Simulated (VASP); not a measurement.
# Be3Te2S (Amm2) in VASP: single point with PBE

Aim: the single point of Be3Te2S with PBE.

All numbers are computed with VASP 6.6.1; they aren't measurements. Logs are shortened: lines on timing, memory, paths and dates and some standing lists are left out, and cuts for length are marked.

**1. The cell of the first run**

It takes space group Amm2 (No. 38, orthorhombic). Conventional cell: a = 4.794 Å, b = 7.291 Å, c = 8.444 Å, α = 90.00°, β = 90.00°, γ = 90.00°. Within 2.7 Å of Be (site symmetry m) lie 1 S at 2.01 Å and 1 Be at 2.23 Å and 2 Te at 2.50 Å. Be (site symmetry mm2) has 1 S at 2.06 Å and 2 Be at 2.23 Å within 2.7 Å. Within 3.3 Å of Te (site symmetry m) lie 4 Be at 2.50 to 2.87 Å and 1 Te at 2.83 Å. Within 2.7 Å of S (site symmetry mm2) lie 3 Be at 2.01 to 2.06 Å.

The cell was generated, and may not be a known phase.

**2. Single point, PBE**

INCAR reads:

```
PREC = Accurate
ENCUT = 600
EDIFF = 1E-6
ISMEAR = 0
SIGMA = 0.15
LREAL = False
LASPH = True
NELM = 120
ALGO = Normal
ISIF = 2
LWAVE = False
LCHARG = False
GGA = PE
NBANDS = 21
GGA_COMPAT = False
```

KPOINTS reads:

```
Automatic mesh
0
Gamma
  2 3 3
```

POSCAR reads:

```
Be3Te2S
1.0
    4.7943037009      0.0000000000      0.0000000000
    0.0000000000      3.6453043373      4.2219776069
    0.0000000000     -3.6453043373      4.2219776069
Be Te S
3 2 1
Direct
    0.0000000000      0.8544078666      0.3615327999
    0.0000000000      0.3615327999      0.8544078666
    0.0000000000     -0.0401197634     -0.0401197634
    0.5000000000      0.8489903517      0.2377366099
    0.5000000000      0.2377366099      0.8489903517
    0.0000000000      0.7154432153      0.7154432153
```

Potentials or basis: VASP PAW PBE potentials, release 64 (Be, Te, S).

On the command line:

```bash
$ cat potpaw_PBE.64/Be/POTCAR potpaw_PBE.64/Te/POTCAR potpaw_PBE.64/S/POTCAR > POTCAR
$ mpirun -np 1 vasp_std > vasp.out
```

OUTCAR:

```text
PREC = Accurate
   ENCUT = 600
   EDIFF = 1E-6
   ISMEAR = 0
   LREAL = False
   LASPH = True
   NELM = 120
   ISIF = 2
   GGA = PE

 ion  position               nearest neighbor table
   1  0.000  0.854  0.362-   6 2.01   3 2.23   4 2.50   4 2.50
   2  0.000  0.362  0.854-   6 2.01   3 2.23   5 2.50   5 2.50
   3  0.000  0.960  0.960-   6 2.06   2 2.23   1 2.23   5 2.87   4 2.87   4 2.87   5 2.87
   4  0.500  0.849  0.238-   1 2.50   1 2.50   5 2.83   3 2.87   3 2.87
   5  0.500  0.238  0.849-   2 2.50   2 2.50   4 2.83   3 2.87   3 2.87
   6  0.000  0.715  0.715-   1 2.01   2 2.01   3 2.06

  LATTYP: Found a base centered orthorhombic cell.
 ALAT       =     7.2906086746
 B/A-ratio  =     1.1581961933
 C/A-ratio  =     0.6575999227

  Lattice vectors:

 A1 = (   0.0000000000,   3.6453043373,  -4.2219776069)
 A2 = (   0.0000000000,   3.6453043373,   4.2219776069)
 A3 = (   4.7943037009,   0.0000000000,   0.0000000000)

Analysis of symmetry for initial positions (statically):
=====================================================================
 Subroutine PRICEL returns:
 Original cell was already a primitive cell.

 Routine SETGRP: Setting up the symmetry group for a
 base centered orthorhombic supercell.

 Subroutine GETGRP returns: Found  4 space group operations
 (whereof  4 operations were pure point group operations)
 out of a pool of  8 trial point group operations.

The static configuration has the point symmetry C_2v.

Analysis of symmetry for dynamics (positions and initial velocities):
=====================================================================
 Subroutine PRICEL returns:
 Original cell was already a primitive cell.

 Routine SETGRP: Setting up the symmetry group for a
 base centered orthorhombic supercell.

 Subroutine GETGRP returns: Found  4 space group operations
 (whereof  4 operations were pure point group operations)
 out of a pool of  8 trial point group operations.

The dynamic configuration has the point symmetry C_2v.

 Subroutine INISYM returns: Found  4 space group operations
 (whereof  4 operations are pure point group operations),
 and found     1 'primitive' translations

----------------------------------------------------------------------------------------

                                     Primitive cell

  volume of cell :     147.5724

  direct lattice vectors                    reciprocal lattice vectors
     4.794303701  0.000000000  0.000000000     0.208580862  0.000000000  0.000000000
     0.000000000  3.645304337  4.221977607     0.000000000  0.137162759  0.118427914
     0.000000000 -3.645304337  4.221977607     0.000000000 -0.137162759  0.118427914

  length of vectors
     4.794303701  5.577933186  5.577933186     0.208580862  0.181214771  0.181214771

  position of ions in fractional coordinates (direct lattice)
     0.000000000  0.854407867  0.361532800
     0.000000000  0.361532800  0.854407867
     0.000000000  0.959880237  0.959880237
     0.500000000  0.848990352  0.237736610
     0.500000000  0.237736610  0.848990352
     0.000000000  0.715443215  0.715443215

  ion indices of the primitive-cell ions
   primitive index   ion index
                 1           1
                 2           2
                 3           3
                 4           4
                 5           5
                 6           6

----------------------------------------------------------------------------------------

 KPOINTS: Automatic mesh

Automatic generation of k-mesh.
 Grid dimensions read from file:
 generate k-points for:    2    3    3

 Generating k-lattice:

  Cartesian coordinates                     Fractional coordinates (reciprocal lattice)
     0.104290431  0.000000000  0.000000000     0.500000000  0.000000000  0.000000000
     0.000000000  0.045720920  0.039475971     0.000000000  0.333333333 -0.000000000
     0.000000000 -0.045720920  0.039475971     0.000000000 -0.000000000  0.333333333

  Length of vectors
     0.104290431  0.060404924  0.060404924

  Shift w.r.t. Gamma in fractional coordinates (k-lattice)
     0.000000000  0.000000000  0.000000000

 Subroutine IBZKPT returns following result:
 ===========================================

 Found      8 irreducible k-points:

 Following reciprocal coordinates:
            Coordinates               Weight
  0.000000  0.000000  0.000000      1.000000
  0.500000  0.000000  0.000000      1.000000
  0.000000  0.333333 -0.000000      4.000000
  0.500000  0.333333 -0.000000      4.000000
  0.000000  0.333333  0.333333      2.000000
  0.500000  0.333333  0.333333      2.000000
  0.000000 -0.333333  0.333333      2.000000
  0.500000 -0.333333  0.333333      2.000000
   k-points           NKPTS =      8   k-points in BZ     NKDIM =      8   number of bands    NBANDS=     21
   number of dos      NEDOS =    301   number of ions     NIONS =      6
   total plane-waves  NPLWV =  92160
   dimension x,y,z NGX =    40 NGY =   48 NGZ =   48
   dimension x,y,z NGXF=    80 NGYF=   96 NGZF=   96
   ions per type =               3   2   1
   NGX,Y,Z   is equivalent  to a cutoff of  13.87, 14.31, 14.31 a.u.
   NGXF,Y,Z  is equivalent  to a cutoff of  27.74, 28.61, 28.61 a.u.
 SYSTEM =  unknown system
   PREC   = accura    normal or accurate (medium, high low for compatibility)
   ISTART =      0    job   : 0-new  1-cont  2-samecut
   ICHARG =      2    charge: 1-file 2-atom 10-const
   ISPIN  =      1    spin polarized calculation?
   LNONCOLLINEAR =      F non collinear calculations
   LSORBIT =      F    spin-orbit coupling
   LASPH  =      T    aspherical Exc in radial PAW
   ENCUT  =  600.0 eV  44.10 Ry    6.64 a.u.   9.58 11.14 11.14*2*pi/ulx,y,z
   NELM   =    120;   NELMIN=  2; NELMDL= -5     # of ELM steps
   EDIFF  = 0.1E-05   stopping-criterion for ELM
   LREAL  =      F    real-space projection
   EDIFFG = 0.1E-04   stopping-criterion for IOM
   NSW    =      0    number of steps for IOM
   IBRION =     -1    ionic relax: 0-MD 1-quasi-New 2-CG
   NFREE  =      0    steps in history (QN), initial steepest desc. (CG)
   ISIF   =      2    stress and relaxation
   ISYM   =      2    0-nonsym 1-usesym 2-fastsym
   POTIM  = 0.5000    time-step for ionic-motion
   TEBEG  =    0.0;   TEEND  =   0.0 temperature during run
   PSTRESS=    0.0 pullay stress
   NELECT =      24.0000    total number of electrons
   NUPDOWN=      -1.0000    fix difference up-down
   EMIN   =  10.00;   EMAX   =-10.00  energy-range for DOS
   EFERMI =   0.00;   METHOD = LEGACY
   ISMEAR =     0;   SIGMA  =   0.15  broadening in eV -4-tet -1-fermi 0-gaus
   EFERMI_NEDOS =   21; number of points for ismear=-14 and -15
   IALGO  =     38    algorithm
   IMIX   =      4    mixing-type and parameters
     AMIX     =   0.40;   BMIX     =  1.00
     AMIX_MAG =   1.60;   BMIX_MAG =  1.00
  volume/ion in A,a.u.               =      24.60       165.98
  Fermi-wavevector in a.u.,A,eV,Ry     =   0.893601  1.688660 10.864554  0.798522
  Thomas-Fermi vector in A             =   2.015699
   LORBIT       =      0    0 simple, 1 ext, 2 COOP (PROOUT), +10 PAW based schemes
   GGA     = PE    functional components
   LHFCALC =     F    Hartree Fock is set to
   AEXX    =    0.0000 exact exchange contribution
   IVDW    =     0    specifies the selected vdW correction
   LEPSILON=     F    determine dielectric tensor
   LRPA    =     F    only Hartree local field effects (RPA)
 non-spin polarized calculation
 Gauss-broadening in eV      SIGMA  =   0.15
  energy-cutoff  :      600.00
  volume of cell :      147.57
 maximum number of plane-waves:      4940
 NGX is ok and might be reduce to    40

 number of electron      23.9999999 magnetization

 Free energy of the ion-electron system (eV)
  ---------------------------------------------------
  ext. energy  EPLUGINS =         0.00000000
  ---------------------------------------------------
  free energy    TOTEN  =       -21.16021518 eV

  energy without entropy =      -21.15973196  energy(sigma->0) =      -21.15997357

 E-fermi :   3.8272     XC(G=0):  -8.1322

 val. band max:        3.5389212387   @ k =   0.0000   0.3333   0.3333
 cond. band min:       4.1201354226   @ k =   0.5000   0.3333   0.3333
 fundamental gap:      0.5812141839
 Fermi energy:         3.8272420009

 k-point     1 :       0.0000    0.0000    0.0000
  band No.  band energies     occupation
      1     -10.1063      2.00000
      2      -8.4929      2.00000
      3      -6.7499      2.00000
      4      -1.9095      2.00000
      5      -1.7514      2.00000
      6      -1.4105      2.00000
[... 13 lines left out ...]
     20       8.5937      0.00000
     21       8.7216      0.00000

 k-point     2 :       0.5000    0.0000    0.0000
  band No.  band energies     occupation
      1      -9.8534      2.00000
      2      -8.7015      2.00000
      3      -6.5552      2.00000
      4      -2.5573      2.00000
      5      -1.9433      2.00000
      6      -1.2319      2.00000
[... 13 lines left out ...]
     20       8.9383      0.00000
     21       9.1286      0.00000

 k-point     3 :       0.0000    0.3333   -0.0000
  band No.  band energies     occupation
      1      -9.9968      2.00000
      2      -8.6445      2.00000
      3      -6.7984      2.00000
      4      -2.0588      2.00000
      5      -1.3242      2.00000
      6      -1.1002      2.00000
[... 13 lines left out ...]
     20       9.7508      0.00000
     21       9.9029      0.00000

 k-point     4 :       0.5000    0.3333   -0.0000
  band No.  band energies     occupation
      1      -9.8368      2.00000
      2      -8.6001      2.00000
      3      -6.7456      2.00000
      4      -3.0719      2.00000
      5      -1.5816      2.00000
      6      -1.3393      2.00000
[... 13 lines left out ...]
     20       9.2686      0.00000
     21       9.5556      0.00000

 k-point     5 :       0.0000    0.3333    0.3333
  band No.  band energies     occupation
      1      -9.9410      2.00000
      2      -8.6367      2.00000
      3      -6.9576      2.00000
      4      -1.6522      2.00000
      5      -1.4247      2.00000
      6      -1.0220      2.00000
[... 13 lines left out ...]
     20       9.0726      0.00000
     21       9.6843      0.00000

 k-point     6 :       0.5000    0.3333    0.3333
  band No.  band energies     occupation
      1      -9.8218      2.00000
      2      -8.5666      2.00000
      3      -6.7217      2.00000
      4      -3.0359      2.00000
      5      -2.4609      2.00000
      6      -1.3845      2.00000
[... 13 lines left out ...]
     20       9.4277      0.00000
     21       9.6424      0.00000

 k-point     7 :       0.0000   -0.3333    0.3333
  band No.  band energies     occupation
      1      -9.9059      2.00000
      2      -8.7215      2.00000
      3      -6.9027      2.00000
      4      -1.8233      2.00000
      5      -1.4075      2.00000
      6      -0.7662      2.00000
[... 13 lines left out ...]
     20       9.2835      0.00000
     21       9.6522      0.00000

 k-point     8 :       0.5000   -0.3333    0.3333
  band No.  band energies     occupation
      1      -9.8210      2.00000
      2      -8.5289      2.00000
      3      -6.8244      2.00000
      4      -3.1725      2.00000
      5      -2.2812      2.00000
      6      -0.9620      2.00000
[... 13 lines left out ...]
     20       9.3923      0.00000
     21       9.5719      0.00000

------------------------ aborting loop because EDIFF is reached ----------------------------------------

  FORCE on cell =-STRESS in cart. coord.  units (eV):
  Direction    XX          YY          ZZ          XY          YZ          ZX
  --------------------------------------------------------------------------------------
  -------------------------------------------------------------------------------------
  Total        0.0706362      0.0968843      0.2020697      0.0000000      0.0000000      0.0000000
  in kB        0.7668888      1.0518618      2.1938481      0.0000000      0.0000000      0.0000000
  external PRESSURE =       1.3375329 kB  Pullay stress =       0.0000000 kB

 VOLUME and BASIS-vectors are now :
 -----------------------------------------------------------------------------
  energy-cutoff  :      600.00
  volume of cell :      147.57
      direct lattice vectors                 reciprocal lattice vectors
     4.794303701  0.000000000  0.000000000     0.208580862  0.000000000  0.000000000
     0.000000000  3.645304337  4.221977607     0.000000000  0.137162759  0.118427914
     0.000000000 -3.645304337  4.221977607     0.000000000 -0.137162759  0.118427914

 POSITION                                       TOTAL-FORCE (eV/Angst)
 -----------------------------------------------------------------------------------
      0.00000      1.79668      5.13367         0.000000     -0.007182     -0.004521
      0.00000     -1.79668      5.13367         0.000000      0.007182     -0.004521
      0.00000      0.00000      8.10519         0.000000      0.000000      0.014136
      2.39715      2.22821      4.58814         0.000000     -0.038069      0.012149
      2.39715     -2.22821      4.58814         0.000000      0.038069      0.012149
      0.00000      0.00000      6.04117         0.000000      0.000000     -0.029392
 -----------------------------------------------------------------------------------
    total drift:                                0.000000      0.000000      0.000133

  FREE ENERGIE OF THE ION-ELECTRON SYSTEM (eV)
  ---------------------------------------------------
  free  energy   TOTEN  =       -21.1602151805 eV

  energy  without entropy=      -21.1597319637  energy(sigma->0) =      -21.15997357
```

Wall time 49 s (1 thread of Intel Xeon 8481C, shared host); peak memory 0.29 GiB.

Results:

```yaml
Free_energy: -21.1602 eV
Pressure: 0.1 GPa
Largest_force: 0.040 eV/Å
Band_gap_on_the_k_mesh: zero (bands 12 and 13 overlap by 1.72 eV)
```

Forces on the atoms (eV/Å):
```
Be   0.000 -0.007 -0.005
Be   0.000  0.007 -0.005
Be   0.000  0.000  0.014
Te   0.000 -0.038  0.012
Te   0.000  0.038  0.012
S    0.000  0.000 -0.029
```

Caveat: the k points lie up to 0.66 Å⁻¹ apart, too coarse for converged energies and pressures of a metal; spin-orbit coupling is left out, which moves the levels of the heavy elements.

The gap in the log of VASP goes by the Fermi energy; the results here count the filled bands.